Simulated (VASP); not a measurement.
The system is NaHCO3.

```
Na O C H
1.0
     3.53000    0.00000    0.00000
     0.00000    9.70000    0.00000
    -3.09508    0.00000    7.49740
Na O C H
4 12 4 4
Direct
  0.57000 0.00000 0.27800
  0.43000 0.50000 0.22200
  0.43000 0.00000 0.72200
  0.57000 0.50000 0.77800
  0.49500 0.83100 0.93900
  0.50500 0.33100 0.56100
  0.50500 0.16900 0.06100
  0.49500 0.66900 0.43900
  0.01700 0.83100 0.20000
  0.98300 0.33100 0.30000
  0.98300 0.16900 0.80000
  0.01700 0.66900 0.70000
  0.75500 0.63300 0.06900
  0.24500 0.13300 0.43100
  0.24500 0.36700 0.93100
  0.75500 0.86700 0.56900
  0.75500 0.76400 0.06900
  0.24500 0.26400 0.43100
  0.24500 0.23600 0.93100
  0.75500 0.73600 0.56900
  0.25500 0.75000 0.31900
  0.74500 0.25000 0.18100
  0.74500 0.25000 0.68100
  0.25500 0.75000 0.81900
```

```yaml
Program: VASP 6.6.1
Task: relaxation of the atoms
Functional: PBEsol
Dispersion: D3(BJ)
Potentials_or_basis: VASP PAW PBE potentials, release 64 (Na_pv, O, C, H)
Cutoff: 520 eV
k_mesh: 5 × 2 × 3
Occupations: gaussian, width 0.01 eV
Spin: no spin polarisation
```

At the start: pressure -1.4 GPa; volume 10.70 Å³/atom.

How do energy, volume and symmetry change on relaxing?

Over 87 steps the energy falls by 34.4 meV/atom at a fixed cell; space group P2_1/c (No. 14, to 0.1 Å) before and after.

The path:
| step | energy change (eV) | largest force (eV/Å) | pressure (GPa) |
| --- | --- | --- | --- |
| 1 | 0.0000 | 2.1718 | -1.39 |
| 4 | -0.1728 | 1.9545 | -7.77 |
| 7 | -0.4856 | 0.6493 | -3.21 |
| 10 | -0.6246 | 0.4168 | -2.72 |
| 13 | -0.6499 | 0.2116 | -3.21 |
| 16 | -0.6777 | 0.3525 | -3.21 |
| 19 | -0.7114 | 0.2802 | -2.07 |
| 22 | -0.7313 | 0.3258 | -2.00 |
| 25 | -0.7517 | 0.2944 | -2.08 |
| 28 | -0.7735 | 0.2834 | -1.47 |
| 31 | -0.7908 | 0.1850 | -2.19 |
| 34 | -0.8004 | 0.2286 | -2.49 |
| 37 | -0.8092 | 0.0778 | -2.35 |
| 40 | -0.8151 | 0.1231 | -2.39 |
| 43 | -0.8177 | 0.0606 | -2.35 |
| 46 | -0.8193 | 0.0961 | -2.14 |
| 49 | -0.8205 | 0.0342 | -2.32 |
| 52 | -0.8210 | 0.0444 | -2.30 |
| 55 | -0.8216 | 0.0472 | -2.31 |
| 58 | -0.8225 | 0.0322 | -2.34 |
| 61 | -0.8233 | 0.0307 | -2.27 |
| 64 | -0.8237 | 0.0747 | -2.23 |
| 67 | -0.8243 | 0.0423 | -2.19 |
| 70 | -0.8248 | 0.0302 | -2.32 |
| 73 | -0.8252 | 0.0223 | -2.27 |
| 76 | -0.8255 | 0.0239 | -2.28 |
| 79 | -0.8256 | 0.0222 | -2.28 |
| 82 | -0.8258 | 0.0133 | -2.26 |
| 85 | -0.8259 | 0.0208 | -2.27 |
| 87 | -0.8260 | 0.0088 | -2.27 |

Final structure:
```yaml
crystal:
  lattice:
    - [3.53000, 0.00000, 0.00000]
    - [0.00000, 9.70000, 0.00000]
    - [-3.09508, 0.00000, 7.49740]
  atoms:
    - { symbol: Na, position: [0.57505, 0.99503, 0.28561] }
    - { symbol: Na, position: [0.42495, 0.49503, 0.21439] }
    - { symbol: Na, position: [0.42495, 0.00497, 0.71439] }
    - { symbol: Na, position: [0.57505, 0.50497, 0.78561] }
    - { symbol: O, position: [0.50182, 0.82546, 0.93781] }
    - { symbol: O, position: [0.49818, 0.32546, 0.56219] }
    - { symbol: O, position: [0.49818, 0.17454, 0.06219] }
    - { symbol: O, position: [0.50182, 0.67454, 0.43781] }
    - { symbol: O, position: [0.01175, 0.83342, 0.20411] }
    - { symbol: O, position: [0.98825, 0.33342, 0.29589] }
    - { symbol: O, position: [0.98825, 0.16658, 0.79589] }
    - { symbol: O, position: [0.01175, 0.66658, 0.70411] }
    - { symbol: O, position: [0.80534, 0.62782, 0.06921] }
    - { symbol: O, position: [0.19466, 0.12782, 0.43079] }
    - { symbol: O, position: [0.19466, 0.37218, 0.93079] }
    - { symbol: O, position: [0.80534, 0.87218, 0.56921] }
    - { symbol: C, position: [0.78324, 0.75794, 0.07383] }
    - { symbol: C, position: [0.21676, 0.25794, 0.42617] }
    - { symbol: C, position: [0.21676, 0.24206, 0.92617] }
    - { symbol: C, position: [0.78324, 0.74206, 0.57383] }
    - { symbol: H, position: [0.30145, 0.74433, 0.34485] }
    - { symbol: H, position: [0.69855, 0.24433, 0.15515] }
    - { symbol: H, position: [0.69855, 0.25567, 0.65515] }
    - { symbol: H, position: [0.30145, 0.75567, 0.84485] }
```

Caveat: the PAW data sets were made with another functional, which shifts forces and pressure a little.

Run time: the PBEsol+D3(BJ) relaxation behind this (24 atoms in its input) took 2.2 h of wall time on 4 MPI ranks of Intel Xeon Platinum 8259CL (Skylake/Cascade Lake). Command: `mpirun -np 4 vasp_std > vasp.out`. The host was shared with other jobs, which can slow a run.
